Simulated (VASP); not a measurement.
# HfO2 (Fm-3m) in VASP: single point with PBEsol

Aim: the single point of HfO2 with PBEsol.

Program: VASP 6.6.1. These are calculated values, not measurements. Logs are shortened: lines on timing, memory, paths and dates and some standing lists are left out, and cuts for length are marked.

### Step 1. The cell of the first run

It takes space group Fm-3m (No. 225, cubic). Conventional cell: a = 5.045 Å, b = 5.045 Å, c = 5.045 Å, α = 90.00°, β = 90.00°, γ = 90.00°. Within 2.9 Å of Hf (site symmetry m-3m) lie 8 O at 2.18 Å. Within 2.9 Å of O (site symmetry -43m) lie 4 Hf at 2.18 Å and 6 O at 2.52 Å.

### Step 2. Single point, PBEsol

Input file INCAR:

```
ALGO = Normal ; EDIFF = 1E-6
ENCUT = 600 ; GGA = PS
GGA_COMPAT = F ; ISIF = 2
ISMEAR = 0 ; LASPH = T
LCHARG = T ; LELF = T
LREAL = F ; LVHAR = T
LWAVE = F ; NBANDS = 18
NELM = 120 ; PREC = Accurate
SIGMA = 0.02
```

Input file KPOINTS:

```
k-points
0
Gamma
  8 8 8
```

Input file POSCAR:

```
HfO2
1.0
    0.0000000000      2.5222516851      2.5222516851
    2.5222516851      0.0000000000      2.5222516851
    2.5222516851      2.5222516851      0.0000000000
Hf O
1 2
Direct
    0.0000000000      0.0000000000      0.0000000000
    0.2500000000      0.2500000000      0.2500000000
    0.7500000000      0.7500000000      0.7500000000
```

Potentials or basis: VASP PAW PBE potentials, release 64 (Hf_pv, O).

The run is started by

```bash
$ cat potpaw_PBE.64/Hf_pv/POTCAR potpaw_PBE.64/O/POTCAR > POTCAR
$ mpirun -np 1 vasp_std > vasp.out
```

OUTCAR:

```text
EDIFF = 1E-6
   ENCUT = 600
   GGA = PS
   ISIF = 2
   ISMEAR = 0
   LASPH = T
   LREAL = F
   NELM = 120
   PREC = Accurate

 ion  position               nearest neighbor table
   1  0.000  0.000  0.000-   3 2.18   3 2.18   3 2.18   2 2.18   2 2.18   2 2.18   3 2.18   2 2.18

   2  0.250  0.250  0.250-   1 2.18   1 2.18   1 2.18   1 2.18
   3  0.750  0.750  0.750-   1 2.18   1 2.18   1 2.18   1 2.18

  LATTYP: Found a face centered cubic cell.
 ALAT       =     5.0445033702

  Lattice vectors:

 A1 = (   0.0000000000,   2.5222516851,   2.5222516851)
 A2 = (   2.5222516851,   0.0000000000,   2.5222516851)
 A3 = (   2.5222516851,   2.5222516851,   0.0000000000)

Analysis of symmetry for initial positions (statically):
=====================================================================
 Subroutine PRICEL returns:
 Original cell was already a primitive cell.

 Routine SETGRP: Setting up the symmetry group for a
 face centered cubic supercell.

 Subroutine GETGRP returns: Found 48 space group operations
 (whereof 48 operations were pure point group operations)
 out of a pool of 48 trial point group operations.

The static configuration has the point symmetry O_h .

Analysis of symmetry for dynamics (positions and initial velocities):
=====================================================================
 Subroutine PRICEL returns:
 Original cell was already a primitive cell.

 Routine SETGRP: Setting up the symmetry group for a
 face centered cubic supercell.

 Subroutine GETGRP returns: Found 48 space group operations
 (whereof 48 operations were pure point group operations)
 out of a pool of 48 trial point group operations.

The dynamic configuration has the point symmetry O_h .

 Subroutine INISYM returns: Found 48 space group operations
 (whereof 48 operations are pure point group operations),
 and found     1 'primitive' translations

----------------------------------------------------------------------------------------

                                     Primitive cell

  volume of cell :      32.0919

  direct lattice vectors                    reciprocal lattice vectors
     0.000000000  2.522251685  2.522251685    -0.198235570  0.198235570  0.198235570
     2.522251685  0.000000000  2.522251685     0.198235570 -0.198235570  0.198235570
     2.522251685  2.522251685  0.000000000     0.198235570  0.198235570 -0.198235570

  length of vectors
     3.567002541  3.567002541  3.567002541     0.343354079  0.343354079  0.343354079

  position of ions in fractional coordinates (direct lattice)
     0.000000000  0.000000000  0.000000000
     0.250000000  0.250000000  0.250000000
     0.750000000  0.750000000  0.750000000

  ion indices of the primitive-cell ions
   primitive index   ion index
                 1           1
                 2           2
                 3           3

----------------------------------------------------------------------------------------

 KPOINTS: k-points

Automatic generation of k-mesh.
 Grid dimensions read from file:
 generate k-points for:    8    8    8

 Generating k-lattice:

  Cartesian coordinates                     Fractional coordinates (reciprocal lattice)
    -0.024779446  0.024779446  0.024779446     0.125000000  0.000000000  0.000000000
     0.024779446 -0.024779446  0.024779446     0.000000000  0.125000000  0.000000000
     0.024779446  0.024779446 -0.024779446     0.000000000  0.000000000  0.125000000

  Length of vectors
     0.042919260  0.042919260  0.042919260

  Shift w.r.t. Gamma in fractional coordinates (k-lattice)
     0.000000000  0.000000000  0.000000000

 Subroutine IBZKPT returns following result:
 ===========================================

 Found     29 irreducible k-points:

 Following reciprocal coordinates:
            Coordinates               Weight
  0.000000  0.000000  0.000000      1.000000
  0.125000  0.000000  0.000000      8.000000
  0.250000  0.000000  0.000000      8.000000
  0.375000  0.000000  0.000000      8.000000
  0.500000  0.000000  0.000000      4.000000
  0.125000  0.125000  0.000000      6.000000
[... 16 lines left out ...]
  0.500000  0.250000  0.125000     48.000000
 -0.375000  0.250000  0.125000     24.000000
 [... further k-points ...]
   k-points           NKPTS =     29   k-points in BZ     NKDIM =     29   number of bands    NBANDS=     18
   number of dos      NEDOS =    301   number of ions     NIONS =      3
   total plane-waves  NPLWV =  21952
   dimension x,y,z NGX =    28 NGY =   28 NGZ =   28
   dimension x,y,z NGXF=    56 NGYF=   56 NGZF=   56
   ions per type =               1   2
   NGX,Y,Z   is equivalent  to a cutoff of  13.05, 13.05, 13.05 a.u.
   NGXF,Y,Z  is equivalent  to a cutoff of  26.10, 26.10, 26.10 a.u.
 SYSTEM =  unknown system
   PREC   = accura    normal or accurate (medium, high low for compatibility)
   ISTART =      0    job   : 0-new  1-cont  2-samecut
   ICHARG =      2    charge: 1-file 2-atom 10-const
   ISPIN  =      1    spin polarized calculation?
   LNONCOLLINEAR =      F non collinear calculations
   LSORBIT =      F    spin-orbit coupling
   LASPH  =      T    aspherical Exc in radial PAW
   ENCUT  =  600.0 eV  44.10 Ry    6.64 a.u.   7.12  7.12  7.12*2*pi/ulx,y,z
   NELM   =    120;   NELMIN=  2; NELMDL= -5     # of ELM steps
   EDIFF  = 0.1E-05   stopping-criterion for ELM
   LREAL  =      F    real-space projection
   EDIFFG = 0.1E-04   stopping-criterion for IOM
   NSW    =      0    number of steps for IOM
   IBRION =     -1    ionic relax: 0-MD 1-quasi-New 2-CG
   NFREE  =      0    steps in history (QN), initial steepest desc. (CG)
   ISIF   =      2    stress and relaxation
   ISYM   =      2    0-nonsym 1-usesym 2-fastsym
   POTIM  = 0.5000    time-step for ionic-motion
   TEBEG  =    0.0;   TEEND  =   0.0 temperature during run
   PSTRESS=    0.0 pullay stress
   NELECT =      22.0000    total number of electrons
   NUPDOWN=      -1.0000    fix difference up-down
   EMIN   =  10.00;   EMAX   =-10.00  energy-range for DOS
   EFERMI =   0.00;   METHOD = LEGACY
   ISMEAR =     0;   SIGMA  =   0.02  broadening in eV -4-tet -1-fermi 0-gaus
   EFERMI_NEDOS =   21; number of points for ismear=-14 and -15
   IALGO  =     38    algorithm
   IMIX   =      4    mixing-type and parameters
     AMIX     =   0.40;   BMIX     =  1.00
     AMIX_MAG =   1.60;   BMIX_MAG =  1.00
  volume/ion in A,a.u.               =      10.70        72.19
  Fermi-wavevector in a.u.,A,eV,Ry     =   1.443502  2.727823 28.350422  2.083697
  Thomas-Fermi vector in A             =   2.561902
   LORBIT       =      0    0 simple, 1 ext, 2 COOP (PROOUT), +10 PAW based schemes
   GGA     = PS    functional components
   LHFCALC =     F    Hartree Fock is set to
   AEXX    =    0.0000 exact exchange contribution
   IVDW    =     0    specifies the selected vdW correction
   LEPSILON=     F    determine dielectric tensor
   LRPA    =     F    only Hartree local field effects (RPA)
 non-spin polarized calculation
 Gauss-broadening in eV      SIGMA  =   0.02
  energy-cutoff  :      600.00
  volume of cell :       32.09
 maximum number of plane-waves:      1090
   NGX = 15   NGY = 15   NGZ = 15

 number of electron      21.9999993 magnetization

 Free energy of the ion-electron system (eV)
  ---------------------------------------------------
  ext. energy  EPLUGINS =         0.00000000
  ---------------------------------------------------
  free energy    TOTEN  =       -31.63686653 eV

  energy without entropy =      -31.63686653  energy(sigma->0) =      -31.63686653

 E-fermi :   4.4287     XC(G=0): -12.1855

 val. band max:        4.2598122228   @ k =   0.5000   0.5000   0.0000
 cond. band min:       7.9710843750   @ k =   0.5000   0.5000   0.0000
 fundamental gap:      3.7112721522
 Fermi energy:         4.4286981740

 k-point     1 :       0.0000    0.0000    0.0000
  band No.  band energies     occupation
      1     -25.2966      2.00000
      2     -25.2966      2.00000
      3     -25.2966      2.00000
      4     -14.5232      2.00000
      5     -11.3473      2.00000
      6      -1.2354      2.00000
[... 10 lines left out ...]
     17      14.8700      0.00000
     18      17.9366      0.00000

 k-point     2 :       0.1250    0.0000    0.0000
  band No.  band energies     occupation
      1     -25.3708      2.00000
      2     -25.3046      2.00000
      3     -25.3046      2.00000
      4     -14.3029      2.00000
      5     -11.5279      2.00000
      6      -1.0808      2.00000
[... 10 lines left out ...]
     17      14.5880      0.00000
     18      17.7733      0.00000

 k-point     3 :       0.2500    0.0000    0.0000
  band No.  band energies     occupation
      1     -25.5425      2.00000
      2     -25.3239      2.00000
      3     -25.3239      2.00000
      4     -13.7842      2.00000
      5     -11.8866      2.00000
      6      -0.7001      2.00000
[... 10 lines left out ...]
     17      14.0912      0.00000
     18      16.9008      0.00000

 k-point     4 :       0.3750    0.0000    0.0000
  band No.  band energies     occupation
      1     -25.7047      2.00000
      2     -25.3430      2.00000
      3     -25.3430      2.00000
      4     -13.3505      2.00000
      5     -12.0758      2.00000
      6      -0.3254      2.00000
[... 375 lines left out ...]
      4     -13.3349      2.00000
      5     -12.1572      2.00000
      6      -0.6975      2.00000
[... 10 lines left out ...]
     17      14.1799      0.00000
     18      17.4740      0.00000

 k-point    23 :       0.5000    0.2500    0.1250
  band No.  band energies     occupation
      1     -25.6737      2.00000
      2     -25.4628      2.00000
      3     -25.3704      2.00000
      4     -12.9364      2.00000
      5     -12.3050      2.00000
      6      -0.7104      2.00000
[... 10 lines left out ...]
     17      15.0202      0.00000
     18      17.3548      0.00000

 k-point    24 :      -0.3750    0.2500    0.1250
  band No.  band energies     occupation
      1     -25.7047      2.00000
      2     -25.4869      2.00000
      3     -25.3813      2.00000
      4     -12.8570      2.00000
      5     -12.2618      2.00000
      6      -0.7156      2.00000
[... 10 lines left out ...]
     17      15.1648      0.00000
     18      17.3781      0.00000

 [... further k-points ...]

------------------------ aborting loop because EDIFF is reached ----------------------------------------

  FORCE on cell =-STRESS in cart. coord.  units (eV):
  Direction    XX          YY          ZZ          XY          YZ          ZX
  --------------------------------------------------------------------------------------
  -------------------------------------------------------------------------------------
  Total       -0.8083980     -0.8083980     -0.8083980     -0.0000000      0.0000000      0.0000000
  in kB      -40.3590161    -40.3590161    -40.3590161     -0.0000000      0.0000000      0.0000000
  external PRESSURE =     -40.3590161 kB  Pullay stress =       0.0000000 kB

 VOLUME and BASIS-vectors are now :
 -----------------------------------------------------------------------------
  energy-cutoff  :      600.00
  volume of cell :       32.09
      direct lattice vectors                 reciprocal lattice vectors
     0.000000000  2.522251685  2.522251685    -0.198235570  0.198235570  0.198235570
     2.522251685  0.000000000  2.522251685     0.198235570 -0.198235570  0.198235570
     2.522251685  2.522251685  0.000000000     0.198235570  0.198235570 -0.198235570

 POSITION                                       TOTAL-FORCE (eV/Angst)
 -----------------------------------------------------------------------------------
      0.00000      0.00000      0.00000        -0.000000     -0.000000      0.000000
      1.26113      1.26113      1.26113         0.000000      0.000000      0.000000
      3.78338      3.78338      3.78338        -0.000000     -0.000000     -0.000000
 -----------------------------------------------------------------------------------
    total drift:                                0.000000      0.000000      0.000000

  FREE ENERGIE OF THE ION-ELECTRON SYSTEM (eV)
  ---------------------------------------------------
  free  energy   TOTEN  =       -31.6368665272 eV

  energy  without entropy=      -31.6368665272  energy(sigma->0) =      -31.63686653
```

Wall time 18 s (1 thread of Intel Xeon (Emerald Rapids), shared host); peak memory 0.17 GiB.

Results:

```yaml
Free_energy: -31.6369 eV
Pressure: -4.0 GPa
Band_gap_on_the_k_mesh: 3.71 eV
```

Caveat: the cell stands under tension; the PAW data sets were made with another functional, which shifts forces and pressure a little; spin-orbit coupling is left out, which moves the levels of the heavy elements.
